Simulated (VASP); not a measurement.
# ZrSe2 (P-3m1) in VASP: single point with r2SCAN

Aim: the single point of ZrSe2 with r2SCAN.

Everything below comes from runs of VASP 6.6.1. Logs are shortened: lines on timing, memory, paths and dates and some standing lists are left out, and cuts for length are marked.

## 1. The cell of the first run

It takes space group P-3m1 (No. 164, trigonal). Conventional cell: a = 3.798 Å, b = 3.798 Å, c = 6.192 Å, α = 90.00°, β = 90.00°, γ = 120.00°. Within 3.5 Å of Zr (site symmetry -3m) lie 6 Se at 2.68 Å. Se (site symmetry 3m) has 3 Zr at 2.68 Å within 3.5 Å.

## 2. Single point, r2SCAN

Input file POSCAR:

```
ZrSe2
1.0
    7.5959999959      0.0000000000      0.0000000000
   -3.7979999979      6.5783289636      0.0000000000
    0.0000000000      0.0000000000      6.1920000000
Zr Se
4 8
Direct
    0.0000000000      0.0000000000      0.0000000000
    0.0000000000      0.5000000000      0.0000000000
    0.5000000000      0.0000000000      0.0000000000
    0.5000000000      0.5000000000      0.0000000000
    0.1666666667      0.3333333333      0.2500000000
    0.3333333333      0.1666666667      0.7500000000
    0.1666666667      0.8333333333      0.2500000000
    0.3333333333      0.6666666667      0.7500000000
    0.6666666667      0.3333333333      0.2500000000
    0.8333333333      0.1666666667      0.7500000000
    0.6666666667      0.8333333333      0.2500000000
    0.8333333333      0.6666666667      0.7500000000
```

Input file INCAR.step1:

```
SYSTEM = ZrSe2
  PREC = Accurate
  ENCUT = 550
  ISMEAR = -1
  SIGMA = 0.05
  LREAL = .FALSE.
  LASPH = .TRUE.
  NELM = 120
  NBANDS = 60
  GGA = PE
  ALGO = Normal
  EDIFF = 1E-5
  LWAVE = .TRUE.
  LCHARG = .FALSE.
  GGA_COMPAT = .FALSE.
```

Input file INCAR.step2:

```
SYSTEM = ZrSe2
  PREC = Accurate
  ENCUT = 550
  EDIFF = 1E-6
  ISMEAR = -1
  SIGMA = 0.05
  LREAL = .FALSE.
  LASPH = .TRUE.
  NELM = 120
  ALGO = Normal
  ISIF = 2
  LWAVE = .FALSE.
  LCHARG = .FALSE.
  METAGGA = R2SCAN
  LMIXTAU = .TRUE.
  NBANDS = 60
  ISTART = 1
  GGA_COMPAT = .FALSE.
```

Input file KPOINTS:

```
Automatic mesh
0
G
  2 2 2
  0 0 0
```

Potentials or basis: VASP PAW PBE potentials, release 64 (Zr_sv, Se).

The run is started by

```console
$ cat potpaw_PBE.64/Zr_sv/POTCAR potpaw_PBE.64/Se/POTCAR > POTCAR
$ cp INCAR.step1 INCAR
$ mpirun -np 1 vasp_std > vasp.out
$ cp INCAR.step2 INCAR
$ mpirun -np 1 vasp_std > vasp.out
```

OUTCAR:

```text
SYSTEM = ZrSe2
   PREC = Accurate
   ENCUT = 550
   EDIFF = 1E-6
   ISMEAR = -1
   LREAL = .FALSE.
   LASPH = .TRUE.
   NELM = 120
   ISIF = 2
   METAGGA = R2SCAN
   ISTART = 1

 ion  position               nearest neighbor table
   1  0.000  0.000  0.000-   5 2.68  12 2.68  11 2.68   6 2.68   7 2.68  10 2.68   2 3.80   2 3.80
                             3 3.80   3 3.80   4 3.80   4 3.80
   2  0.000  0.500  0.000-   7 2.68  10 2.68   9 2.68   8 2.68   5 2.68  12 2.68   1 3.80   1 3.80
                             4 3.80   4 3.80   3 3.80   3 3.80
   3  0.500  0.000  0.000-   8 2.68   9 2.68   7 2.68  10 2.68   6 2.68  11 2.68   4 3.80   4 3.80
                             1 3.80   1 3.80   2 3.80   2 3.80
   4  0.500  0.500  0.000-   6 2.68  11 2.68   5 2.68  12 2.68   8 2.68   9 2.68   3 3.80   3 3.80
                             2 3.80   2 3.80   1 3.80   1 3.80
   5  0.167  0.333  0.250-   1 2.68   4 2.68   2 2.68
   6  0.333  0.167  0.750-   4 2.68   1 2.68   3 2.68
   7  0.167  0.833  0.250-   2 2.68   3 2.68   1 2.68
   8  0.333  0.667  0.750-   3 2.68   2 2.68   4 2.68
   9  0.667  0.333  0.250-   3 2.68   2 2.68   4 2.68
  10  0.833  0.167  0.750-   2 2.68   3 2.68   1 2.68
  11  0.667  0.833  0.250-   4 2.68   1 2.68   3 2.68
  12  0.833  0.667  0.750-   1 2.68   4 2.68   2 2.68

  LATTYP: Found a hexagonal cell.
 ALAT       =     7.5959999959
 C/A-ratio  =     0.8151658772

  Lattice vectors:

 A1 = (   7.5959999959,   0.0000000000,   0.0000000000)
 A2 = (  -3.7979999979,   6.5783289636,   0.0000000000)
 A3 = (   0.0000000000,   0.0000000000,   6.1920000000)

Analysis of symmetry for initial positions (statically):
=====================================================================
 Subroutine PRICEL returns following result:

  LATTYP: Found a hexagonal cell.
 ALAT       =     3.7979999980
 C/A-ratio  =     1.6303317544

  Lattice vectors:

 A1 = (   3.7979999979,   0.0000000000,   0.0000000000)
 A2 = (  -1.8989999989,   3.2891644818,   0.0000000000)
 A3 = (   0.0000000000,   0.0000000000,   6.1920000000)

   4 primitive cells build up your supercell.

 Routine SETGRP: Setting up the symmetry group for a
 hexagonal supercell.

 Subroutine GETGRP returns: Found 12 space group operations
 (whereof 12 operations were pure point group operations)
 out of a pool of 24 trial point group operations.

The static configuration has the point symmetry D_3d.

Analysis of symmetry for dynamics (positions and initial velocities):
=====================================================================
 Subroutine PRICEL returns following result:

  LATTYP: Found a hexagonal cell.
 ALAT       =     3.7979999980
 C/A-ratio  =     1.6303317544

  Lattice vectors:

 A1 = (   3.7979999979,   0.0000000000,   0.0000000000)
 A2 = (  -1.8989999989,   3.2891644818,   0.0000000000)
 A3 = (   0.0000000000,   0.0000000000,   6.1920000000)

   4 primitive cells build up your supercell.

 Routine SETGRP: Setting up the symmetry group for a
 hexagonal supercell.

 Subroutine GETGRP returns: Found 12 space group operations
 (whereof 12 operations were pure point group operations)
 out of a pool of 24 trial point group operations.

The dynamic configuration has the point symmetry D_3d.

 Subroutine INISYM returns: Found 12 space group operations
 (whereof 12 operations are pure point group operations),
 and found     4 'primitive' translations

----------------------------------------------------------------------------------------

                                     Primitive cell

  volume of cell :      77.3520

  direct lattice vectors                    reciprocal lattice vectors
     3.797999998  0.000000000  0.000000000     0.263296472  0.152014289  0.000000000
    -1.898999999  3.289164482  0.000000000     0.000000000  0.304028578  0.000000000
     0.000000000  0.000000000  6.192000000     0.000000000  0.000000000  0.161498708

  length of vectors
     3.797999998  3.797999998  6.192000000     0.304028578  0.304028578  0.161498708

  position of ions in fractional coordinates (direct lattice)
     0.000000000  0.000000000  0.000000000
     0.333333333  0.666666667  0.250000000
     0.666666667  0.333333333  0.750000000

  ion indices of the primitive-cell ions
   primitive index   ion index
                 1           1
                 2           7
                 3          10

----------------------------------------------------------------------------------------

 KPOINTS: Automatic mesh

Automatic generation of k-mesh.
 Grid dimensions read from file:
 generate k-points for:    2    2    2

 Generating k-lattice:

  Cartesian coordinates                     Fractional coordinates (reciprocal lattice)
     0.065824118  0.038003572  0.000000000     0.500000000  0.000000000  0.000000000
     0.000000000  0.076007144  0.000000000     0.000000000  0.500000000  0.000000000
     0.000000000  0.000000000  0.080749354     0.000000000  0.000000000  0.500000000

  Length of vectors
     0.076007144  0.076007144  0.080749354

  Shift w.r.t. Gamma in fractional coordinates (k-lattice)
     0.000000000  0.000000000  0.000000000

 Subroutine IBZKPT returns following result:
 ===========================================

 Found      4 irreducible k-points:

 Following reciprocal coordinates:
            Coordinates               Weight
  0.000000  0.000000  0.000000      1.000000
  0.500000  0.000000  0.000000      3.000000
  0.000000  0.000000  0.500000      1.000000
  0.500000  0.000000  0.500000      3.000000
   k-points           NKPTS =      4   k-points in BZ     NKDIM =      4   number of bands    NBANDS=     60
   number of dos      NEDOS =    301   number of ions     NIONS =     12
   total plane-waves  NPLWV = 172800
   dimension x,y,z NGX =    60 NGY =   60 NGZ =   48
   dimension x,y,z NGXF=   120 NGYF=  120 NGZF=   96
   ions per type =               4   8
   NGX,Y,Z   is equivalent  to a cutoff of  13.13, 13.13, 12.89 a.u.
   NGXF,Y,Z  is equivalent  to a cutoff of  26.26, 26.26, 25.77 a.u.
 SYSTEM =  ZrSe2
   PREC   = accura    normal or accurate (medium, high low for compatibility)
   ISTART =      1    job   : 0-new  1-cont  2-samecut
   ICHARG =      0    charge: 1-file 2-atom 10-const
   ISPIN  =      1    spin polarized calculation?
   LNONCOLLINEAR =      F non collinear calculations
   LSORBIT =      F    spin-orbit coupling
   LASPH  =      T    aspherical Exc in radial PAW
   ENCUT  =  550.0 eV  40.42 Ry    6.36 a.u.  14.53 14.53 11.84*2*pi/ulx,y,z
   NELM   =    120;   NELMIN=  2; NELMDL=  0     # of ELM steps
   EDIFF  = 0.1E-05   stopping-criterion for ELM
   LREAL  =      F    real-space projection
   EDIFFG = 0.1E-04   stopping-criterion for IOM
   NSW    =      0    number of steps for IOM
   IBRION =     -1    ionic relax: 0-MD 1-quasi-New 2-CG
   NFREE  =      0    steps in history (QN), initial steepest desc. (CG)
   ISIF   =      2    stress and relaxation
   ISYM   =      2    0-nonsym 1-usesym 2-fastsym
   POTIM  = 0.5000    time-step for ionic-motion
   TEBEG  =    0.0;   TEEND  =   0.0 temperature during run
   PSTRESS=    0.0 pullay stress
   NELECT =      96.0000    total number of electrons
   NUPDOWN=      -1.0000    fix difference up-down
   EMIN   =  10.00;   EMAX   =-10.00  energy-range for DOS
   EFERMI =   0.00;   METHOD = LEGACY
   ISMEAR =    -1;   SIGMA  =   0.05  broadening in eV -4-tet -1-fermi 0-gaus
   EFERMI_NEDOS =   21; number of points for ismear=-14 and -15
   IALGO  =     38    algorithm
   IMIX   =      4    mixing-type and parameters
     AMIX     =   0.40;   BMIX     =  1.00
     AMIX_MAG =   1.60;   BMIX_MAG =  1.00
  volume/ion in A,a.u.               =      25.78       174.00
  Fermi-wavevector in a.u.,A,eV,Ry     =   1.108293  2.094371 16.712230  1.228314
  Thomas-Fermi vector in A             =   2.244819
   LORBIT       =      0    0 simple, 1 ext, 2 COOP (PROOUT), +10 PAW based schemes
   METAGGA = R2SCAN    functional components
   LHFCALC =     F    Hartree Fock is set to
   AEXX    =    0.0000 exact exchange contribution
   IVDW    =     0    specifies the selected vdW correction
   LEPSILON=     F    determine dielectric tensor
   LRPA    =     F    only Hartree local field effects (RPA)
 non-spin polarized calculation
  energy-cutoff  :      550.00
  volume of cell :      309.41
 maximum number of plane-waves:      9137
 NGX is ok and might be reduce to    60

 number of electron      96.0000016 magnetization

 Free energy of the ion-electron system (eV)
  ---------------------------------------------------
  ext. energy  EPLUGINS =         0.00000000
  ---------------------------------------------------
  free energy    TOTEN  =      -224.04537044 eV

  energy without entropy =     -224.04469883  energy(sigma->0) =     -224.04503464

 E-fermi :   4.3176     XC(G=0):  -9.9298

 val. band max:        4.0151857552   @ k =   0.0000   0.0000   0.0000
 cond. band min:       4.6564234435   @ k =   0.0000   0.0000   0.5000
 fundamental gap:      0.6412376883
 Fermi energy:         4.3175543669

 k-point     1 :       0.0000    0.0000    0.0000
  band No.  band energies     occupation
      1     -47.2357      2.00000
      2     -47.2229      2.00000
      3     -47.2229      2.00000
      4     -47.2229      2.00000
      5     -24.6474      2.00000
      6     -24.6474      2.00000
[... 52 lines left out ...]
     59       7.1954      0.00000
     60       7.1954      0.00000

 k-point     2 :       0.5000    0.0000    0.0000
  band No.  band energies     occupation
      1     -47.2293      2.00000
      2     -47.2293      2.00000
      3     -47.2229      2.00000
      4     -47.2229      2.00000
      5     -24.6097      2.00000
      6     -24.6097      2.00000
[... 52 lines left out ...]
     59       6.9603      0.00000
     60       6.9603      0.00000

 k-point     3 :       0.0000    0.0000    0.5000
  band No.  band energies     occupation
      1     -47.2357      2.00000
      2     -47.2229      2.00000
      3     -47.2229      2.00000
      4     -47.2229      2.00000
      5     -24.6473      2.00000
      6     -24.6473      2.00000
[... 52 lines left out ...]
     59       7.1763      0.00000
     60       7.1763      0.00000

 k-point     4 :       0.5000    0.0000    0.5000
  band No.  band energies     occupation
      1     -47.2293      2.00000
      2     -47.2293      2.00000
      3     -47.2229      2.00000
      4     -47.2229      2.00000
      5     -24.6097      2.00000
      6     -24.6097      2.00000
[... 52 lines left out ...]
     59       7.0000      0.00000
     60       7.0000      0.00000

------------------------ aborting loop because EDIFF is reached ----------------------------------------

  FORCE on cell =-STRESS in cart. coord.  units (eV):
  Direction    XX          YY          ZZ          XY          YZ          ZX
  --------------------------------------------------------------------------------------
  -------------------------------------------------------------------------------------
  Total        3.7273919      3.7273919      3.3980163      0.0000000     -0.0000000     -0.0000000
  in kB       19.3011927     19.3011927     17.5956190      0.0000000     -0.0000000     -0.0000000
  external PRESSURE =      18.7326681 kB  Pullay stress =       0.0000000 kB

 VOLUME and BASIS-vectors are now :
 -----------------------------------------------------------------------------
  energy-cutoff  :      550.00
  volume of cell :      309.41
      direct lattice vectors                 reciprocal lattice vectors
     7.595999996  0.000000000  0.000000000     0.131648236  0.076007144  0.000000000
    -3.797999998  6.578328964  0.000000000     0.000000000  0.152014289  0.000000000
     0.000000000  0.000000000  6.192000000     0.000000000  0.000000000  0.161498708

 POSITION                                       TOTAL-FORCE (eV/Angst)
 -----------------------------------------------------------------------------------
      0.00000      0.00000      0.00000        -0.000000     -0.000000      0.000000
     -1.89900      3.28916      0.00000        -0.000000     -0.000000      0.000000
      3.79800      0.00000      0.00000        -0.000000     -0.000000     -0.000000
      1.89900      3.28916      0.00000        -0.000000     -0.000000      0.000000
      0.00000      2.19278      1.54800         0.000000      0.000000      0.123989
      1.89900      1.09639      4.64400         0.000000     -0.000000     -0.123989
     -1.89900      5.48194      1.54800        -0.000000      0.000000      0.123989
     -0.00000      4.38555      4.64400        -0.000000     -0.000000     -0.123989
      3.79800      2.19278      1.54800         0.000000      0.000000      0.123989
      5.69700      1.09639      4.64400        -0.000000      0.000000     -0.123989
      1.89900      5.48194      1.54800         0.000000     -0.000000      0.123989
      3.79800      4.38555      4.64400        -0.000000     -0.000000     -0.123989
 -----------------------------------------------------------------------------------
    total drift:                                0.000000     -0.000000     -0.000000

  FREE ENERGIE OF THE ION-ELECTRON SYSTEM (eV)
  ---------------------------------------------------
  free  energy   TOTEN  =      -224.0453704437 eV

  energy  without entropy=     -224.0446988269  energy(sigma->0) =     -224.04503464
```

Run time: 21 min. Hardware: 1 thread of Intel Xeon 8259CL, shared host; peak memory 0.47 GiB.

Results:

| Quantity | Value |
| --- | --- |
| Free energy | -224.0454 eV |
| Pressure | 1.9 GPa |
| Largest force | 0.124 eV/Å |
| Band gap on the k mesh | 0.64 eV |

Forces in eV/Å, atoms in the order of the input:
```
Zr   0.000  0.000  0.000
Zr   0.000  0.000  0.000
Zr   0.000  0.000  0.000
Zr   0.000  0.000  0.000
Se   0.000  0.000  0.124
Se   0.000  0.000 -0.124
Se   0.000  0.000  0.124
Se   0.000  0.000 -0.124
Se   0.000  0.000  0.124
Se   0.000  0.000 -0.124
Se   0.000  0.000  0.124
Se   0.000  0.000 -0.124
```

Levels at points of the mesh, in eV from the valence-band top:
| k point | band 46 | band 47 | band 48 | band 49 | band 50 | band 51 |
| --- | --- | --- | --- | --- | --- | --- |
| (0.00, 0.00, 0.00) | -0.07 | -0.07 | 0.00 | 0.84 | 0.84 | 0.84 |
| (0.50, 0.00, 0.00) | -1.13 | -0.62 | -0.62 | 1.15 | 1.15 | 1.85 |
| (0.00, 0.00, 0.50) | -1.01 | -0.24 | -0.24 | 0.64 | 0.64 | 0.64 |
| (0.50, 0.00, 0.50) | -1.10 | -1.00 | -1.00 | 1.10 | 1.10 | 1.87 |

Caveat: the k points lie up to 0.51 Å⁻¹ apart; semilocal functionals underestimate gaps, and a narrow one can read as zero; the PAW data sets were made with another functional, which shifts forces and pressure a little. r2SCAN opens gaps a little over a GGA but as a rule still falls short of measured ones.
